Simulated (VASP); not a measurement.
# Be (P6_3/mmc) in VASP: electric field gradients with PBE+D4

Aim: the electric field gradients of Be with PBE+D4.

Everything below comes from runs of VASP 6.6.1. Logs are shortened: lines on timing, memory, paths and dates and some standing lists are left out, and cuts for length are marked.

## Step 1: The cell of the first run

Symmetry: P6_3/mmc, No. 194, hexagonal system. The conventional cell has a = 2.300 Å, b = 2.300 Å, c = 3.601 Å, α = 90.00°, β = 90.00°, γ = 120.00°. Within 3.0 Å of Be (site symmetry -6m2) lie 12 Be at 2.24 to 2.30 Å.

## Step 2: Electric field gradients, PBE+D4

Contents of INCAR:

```
SYSTEM = Be
  ALGO = Normal
  EDIFF = 1E-8
  ENCUT = 520
  GGA = PE
  ISIF = 2
  ISMEAR = -1
  ISYM = 0
  IVDW = 13
  LASPH = .TRUE.
  LCHARG = .FALSE.
  LEFG = .TRUE.
  LREAL = .FALSE.
  LWAVE = .FALSE.
  NBANDS = 9
  NELM = 60
  PREC = Accurate
  SIGMA = 0.05
```

Contents of KPOINTS:

```
k-points
0
G
  20 20 11
  0 0 0
```

Contents of POSCAR:

```
Be
1.0
    2.2995019849      0.0000000000      0.0000000000
   -1.1497509925      1.9914271350      0.0000000000
    0.0000000000      0.0000000000      3.6009000000
Be
2
Direct
    0.3333333333      0.6666666667      0.2500000000
    0.6666666667      0.3333333333      0.7500000000
```

Potentials or basis: VASP PAW PBE potentials, release 64 (Be).

Command:

```sh
> cat potpaw_PBE.64/Be/POTCAR > POTCAR
> mpirun -np 1 vasp_std > vasp.out
```

OUTCAR:

```text
SYSTEM = Be
   EDIFF = 1E-8
   ENCUT = 520
   GGA = PE
   ISIF = 2
   ISMEAR = -1
   ISYM = 0
   IVDW = 13
   LASPH = .TRUE.
   LREAL = .FALSE.
   NELM = 60
   PREC = Accurate

 ion  position               nearest neighbor table
   1  0.333  0.667  0.250-   2 2.24   2 2.24   2 2.24   2 2.24   2 2.24   2 2.24
   2  0.667  0.333  0.750-   1 2.24   1 2.24   1 2.24   1 2.24   1 2.24   1 2.24

IMPORTANT INFORMATION: All symmetrisations will be switched off!
NOSYMM: (Re-)initialisation of all symmetry stuff for point group C_1.

----------------------------------------------------------------------------------------

                                     Primitive cell

  volume of cell :      16.4896

  direct lattice vectors                    reciprocal lattice vectors
     2.299501985  0.000000000  0.000000000     0.434876772  0.251076221  0.000000000
    -1.149750993  1.991427135  0.000000000     0.000000000  0.502152443  0.000000000
     0.000000000  0.000000000  3.600900000     0.000000000  0.000000000  0.277708351

  length of vectors
     2.299501985  2.299501985  3.600900000     0.502152443  0.502152443  0.277708351

  position of ions in fractional coordinates (direct lattice)
     0.333333333  0.666666667  0.250000000
     0.666666667  0.333333333  0.750000000

  ion indices of the primitive-cell ions
   primitive index   ion index
                 1           1
                 2           2

----------------------------------------------------------------------------------------

 KPOINTS: k-points

Automatic generation of k-mesh.
 Grid dimensions read from file:
 generate k-points for:   20   20   11

 Generating k-lattice:

  Cartesian coordinates                     Fractional coordinates (reciprocal lattice)
     0.021743839  0.012553811  0.000000000     0.050000000  0.000000000  0.000000000
     0.000000000  0.025107622  0.000000000     0.000000000  0.050000000  0.000000000
     0.000000000  0.000000000  0.025246214     0.000000000  0.000000000  0.090909091

  Length of vectors
     0.025107622  0.025107622  0.025246214

  Shift w.r.t. Gamma in fractional coordinates (k-lattice)
     0.000000000  0.000000000  0.000000000

 Subroutine IBZKPT returns following result:
 ===========================================

 Found   2202 irreducible k-points:

 Following reciprocal coordinates:
            Coordinates               Weight
  0.000000  0.000000  0.000000      1.000000
  0.050000  0.000000  0.000000      2.000000
  0.000000  0.050000  0.000000      2.000000
 -0.050000  0.050000  0.000000      2.000000
  0.100000 -0.000000  0.000000      2.000000
  0.000000  0.100000  0.000000      2.000000
[... 16 lines left out ...]
  0.400000 -0.000000  0.000000      2.000000
  0.000000  0.400000  0.000000      2.000000
 [... further k-points ...]
   k-points           NKPTS =   2202   k-points in BZ     NKDIM =   2202   number of bands    NBANDS=      9
   number of dos      NEDOS =    301   number of ions     NIONS =      2
   total plane-waves  NPLWV =   9072
   dimension x,y,z NGX =    18 NGY =   18 NGZ =   28
   dimension x,y,z NGXF=    36 NGYF=   36 NGZF=   56
   ions per type =               2
   NGX,Y,Z   is equivalent  to a cutoff of  13.01, 13.01, 12.93 a.u.
   NGXF,Y,Z  is equivalent  to a cutoff of  26.03, 26.03, 25.85 a.u.
 SYSTEM =  Be
   PREC   = accura    normal or accurate (medium, high low for compatibility)
   ISTART =      0    job   : 0-new  1-cont  2-samecut
   ICHARG =      2    charge: 1-file 2-atom 10-const
   ISPIN  =      1    spin polarized calculation?
   LNONCOLLINEAR =      F non collinear calculations
   LSORBIT =      F    spin-orbit coupling
   LASPH  =      T    aspherical Exc in radial PAW
   ENCUT  =  520.0 eV  38.22 Ry    6.18 a.u.   4.28  4.28  6.70*2*pi/ulx,y,z
   NELM   =     60;   NELMIN=  2; NELMDL= -5     # of ELM steps
   EDIFF  = 0.1E-07   stopping-criterion for ELM
   LREAL  =      F    real-space projection
   EDIFFG = 0.1E-06   stopping-criterion for IOM
   NSW    =      0    number of steps for IOM
   IBRION =     -1    ionic relax: 0-MD 1-quasi-New 2-CG
   NFREE  =      0    steps in history (QN), initial steepest desc. (CG)
   ISIF   =      2    stress and relaxation
   ISYM   =      0    0-nonsym 1-usesym 2-fastsym
   POTIM  = 0.5000    time-step for ionic-motion
   TEBEG  =    0.0;   TEEND  =   0.0 temperature during run
   PSTRESS=    0.0 pullay stress
   NELECT =       4.0000    total number of electrons
   NUPDOWN=      -1.0000    fix difference up-down
   EMIN   =  10.00;   EMAX   =-10.00  energy-range for DOS
   EFERMI =   0.00;   METHOD = LEGACY
   ISMEAR =    -1;   SIGMA  =   0.05  broadening in eV -4-tet -1-fermi 0-gaus
   EFERMI_NEDOS =   21; number of points for ismear=-14 and -15
   IALGO  =     38    algorithm
   IMIX   =      4    mixing-type and parameters
     AMIX     =   0.40;   BMIX     =  1.00
     AMIX_MAG =   1.60;   BMIX_MAG =  1.00
  volume/ion in A,a.u.               =       8.24        55.64
  Fermi-wavevector in a.u.,A,eV,Ry     =   1.020998  1.929407 14.183227  1.042438
  Thomas-Fermi vector in A             =   2.154599
   LORBIT       =      0    0 simple, 1 ext, 2 COOP (PROOUT), +10 PAW based schemes
   GGA     = PE    functional components
   LHFCALC =     F    Hartree Fock is set to
   AEXX    =    0.0000 exact exchange contribution
   IVDW    =    13    specifies the selected vdW correction
   LEPSILON=     F    determine dielectric tensor
   LRPA    =     F    only Hartree local field effects (RPA)
 non-spin polarized calculation
  energy-cutoff  :      520.00
  volume of cell :       16.49
 maximum number of plane-waves:       465
 NGX is ok and might be reduce to    18

 number of electron       4.0000000 magnetization

 Free energy of the ion-electron system (eV)
  ---------------------------------------------------
  ext. energy  EPLUGINS =         0.00000000
  ---------------------------------------------------
  free energy    TOTEN  =        -7.52504298 eV

  energy without entropy =       -7.52414982  energy(sigma->0) =       -7.52459640

 E-fermi :   6.6110     XC(G=0): -10.4683

 val. band max:        6.5965349457   @ k =  -0.3000   0.5000   0.0000
 cond. band min:       6.6437267038   @ k =  -0.4000  -0.3000   0.2727
 fundamental gap:      0.0471917581
 Fermi energy:         6.6110096209

 k-point     1 :       0.0000    0.0000    0.0000
  band No.  band energies     occupation
      1      -4.4347      2.00000
      2       2.4430      2.00000
      3       7.7536      0.00000
      4      22.0539      0.00000
      5      22.0539      0.00000
      6      24.8475      0.00000
      7      24.8475      0.00000
      8      27.0212      0.00000
      9      33.0327      0.00000

 k-point     2 :       0.0500    0.0000    0.0000
  band No.  band energies     occupation
      1      -4.3641      2.00000
      2       2.5342      2.00000
      3       7.7767      0.00000
      4      21.4704      0.00000
      5      21.6118      0.00000
      6      24.8534      0.00000
      7      25.0898      0.00000
      8      26.8845      0.00000
      9      31.7753      0.00000

 k-point     3 :       0.0000    0.0500    0.0000
  band No.  band energies     occupation
      1      -4.3641      2.00000
      2       2.5342      2.00000
      3       7.7767      0.00000
      4      21.4704      0.00000
      5      21.6118      0.00000
      6      24.8534      0.00000
      7      25.0898      0.00000
      8      26.8845      0.00000
      9      31.7753      0.00000

 k-point     4 :      -0.0500    0.0500    0.0000
  band No.  band energies     occupation
      1      -4.3641      2.00000
      2       2.5342      2.00000
      3       7.7767      0.00000
      4      21.4704      0.00000
      5      21.6118      0.00000
      6      24.8534      0.00000
      7      25.0898      0.00000
      8      26.8845      0.00000
      9      31.7753      0.00000

 k-point     5 :       0.1000   -0.0000    0.0000
  band No.  band energies     occupation
      1      -4.1524      2.00000
      2       2.8074      2.00000
      3       7.8423      0.00000
      4      20.0023      0.00000
      5      20.6793      0.00000
      6      24.8140      0.00000
      7      25.3909      0.00000
      8      26.4235      0.00000
      9      29.9368      0.00000

 k-point     6 :       0.0000    0.1000    0.0000
  band No.  band energies     occupation
      1      -4.1524      2.00000
      2       2.8074      2.00000
      3       7.8423      0.00000
      4      20.0023      0.00000
      5      20.6793      0.00000
      6      24.8140      0.00000
      7      25.3909      0.00000
      8      26.4235      0.00000
      9      29.9368      0.00000
[... 169 lines left out ...]
 k-point    21 :       0.0000    0.3500    0.0000
  band No.  band energies     occupation
      1      -0.9883      2.00000
      2       6.8370      0.02156
      3       6.8385      0.02091
      4      12.6210      0.00000
      5      16.4801      0.00000
      6      17.8326      0.00000
      7      19.4067      0.00000
      8      23.6977      0.00000
      9      25.5536      0.00000

 k-point    22 :      -0.3500    0.3500    0.0000
  band No.  band energies     occupation
      1      -0.9883      2.00000
      2       6.8370      0.02156
      3       6.8385      0.02091
      4      12.6210      0.00000
      5      16.4801      0.00000
      6      17.8326      0.00000
      7      19.4067      0.00000
      8      23.6977      0.00000
      9      25.5536      0.00000

 k-point    23 :       0.4000   -0.0000    0.0000
  band No.  band energies     occupation
      1       0.0363      2.00000
      2       5.6310      2.00000
      3       8.1211      0.00000
      4      12.6820      0.00000
      5      15.7901      0.00000
      6      16.0596      0.00000
      7      17.9989      0.00000
      8      23.3745      0.00000
      9      25.5366      0.00000

 k-point    24 :       0.0000    0.4000    0.0000
  band No.  band energies     occupation
      1       0.0363      2.00000
      2       5.6310      2.00000
      3       8.1211      0.00000
      4      12.6820      0.00000
      5      15.7901      0.00000
      6      16.0596      0.00000
      7      17.9989      0.00000
      8      23.3745      0.00000
      9      25.5366      0.00000

 [... further k-points ...]

------------------------ aborting loop because EDIFF is reached ----------------------------------------

  DFT-D4 for vdW energy calculation

  Edisp (eV):   -0.21789

  FORCE on cell =-STRESS in cart. coord.  units (eV):
  Direction    XX          YY          ZZ          XY          YZ          ZX
  --------------------------------------------------------------------------------------
  -------------------------------------------------------------------------------------
  Total      -0.68237    -0.68237    -0.68899     0.00000     0.00000    -0.00000
  in kB     -66.30107   -66.30107   -66.94435     0.00000     0.00000    -0.00000
  external pressure =      -66.52 kB  Pullay stress =        0.00 kB

 VOLUME and BASIS-vectors are now :
 -----------------------------------------------------------------------------
  energy-cutoff  :      520.00
  volume of cell :       16.49
      direct lattice vectors                 reciprocal lattice vectors
     2.299501985  0.000000000  0.000000000     0.434876772  0.251076221  0.000000000
    -1.149750993  1.991427135  0.000000000     0.000000000  0.502152443  0.000000000
     0.000000000  0.000000000  3.600900000     0.000000000  0.000000000  0.277708351

 POSITION                                       TOTAL-FORCE (eV/Angst)
 -----------------------------------------------------------------------------------
     -0.00000      1.32762      0.90023         0.000000      0.000000     -0.000000
      1.14975      0.66381      2.70068        -0.000000     -0.000000      0.000000
 -----------------------------------------------------------------------------------
    total drift:                               -0.000000      0.000000     -0.000000

  FREE ENERGIE OF THE ION-ELECTRON SYSTEM (eV)
  ---------------------------------------------------
  free  energy   TOTEN  =        -7.7429284132 eV

  energy  without entropy=       -7.7420352622  energy(sigma->0) =       -7.74248184

 Electric field gradients (V/A^2)
---------------------------------------------------------------------
 ion       V_xx      V_yy      V_zz      V_xy      V_xz      V_yz
---------------------------------------------------------------------
   1       0.301     0.301    -0.602    -0.000     0.000    -0.000
   2       0.301     0.301    -0.602    -0.000     0.000    -0.000
---------------------------------------------------------------------

 Electric field gradients after diagonalization (V/A^2)
 (convention: |V_zz| > |V_xx| > |V_yy|)
----------------------------------------------------------------------
 ion       V_xx      V_yy      V_zz     asymmetry (V_yy - V_xx)/ V_zz
----------------------------------------------------------------------
   1       0.301     0.301    -0.602       0.000
   2       0.301     0.301    -0.602       0.000
----------------------------------------------------------------------

           NMR quadrupolar parameters

 Cq : quadrupolar parameter    Cq=e*Q*V_zz/h
 eta: asymmetry parameters     (V_yy - V_xx)/ V_zz
 Q  : nuclear electric quadrupole moment in mb (millibarn)
----------------------------------------------------------------------
 ion       Cq(MHz)       eta       Q (mb)
----------------------------------------------------------------------
   1      -0.001       0.000       1.000
   2      -0.001       0.000       1.000
----------------------------------------------------------------------
```

Run time: 98 s. Hardware: 1 thread of Intel Xeon 6975P-C (Granite Rapids), shared host; peak memory 0.37 GiB.

What came out:

```yaml
Free_energy: -7.7429 eV
Pressure: -6.7 GPa
Band_gap_on_the_k_mesh: zero (bands 2 and 3 overlap by 1.39 eV)
Largest_electric_field_gradient_by_atom: Be -0.6 V/Å²
Dispersion_energy_per_atom: -0.109 eV
```

Levels at points of the mesh, in eV from the Fermi level:
```tsv
k point	band 1	band 2	band 3	band 4	band 5
(0.00, 0.00, 0.00)	-11.05	-4.17	1.14	15.44	15.44
(0.50, 0.00, 0.00)	-4.80	-3.04	3.62	6.44	6.62
(0.00, 0.50, 0.00)	-4.80	-3.04	3.62	6.44	6.62
(0.50, 0.50, 0.00)	-4.80	-3.04	3.62	6.44	6.62
```

Electric field gradients, principal values (V/Å²):
```
atom  least  middle  greatest (by size)
1 Be  0.301   0.301              -0.602
2 Be  0.301   0.301              -0.602
```

Caveat: the cell stands under tension; without QUAD_EFG the Cq values of the log hold for a quadrupole moment of 1 mb, not for the nuclei.

The gap in the log of VASP goes by the Fermi energy; the results here count the filled bands.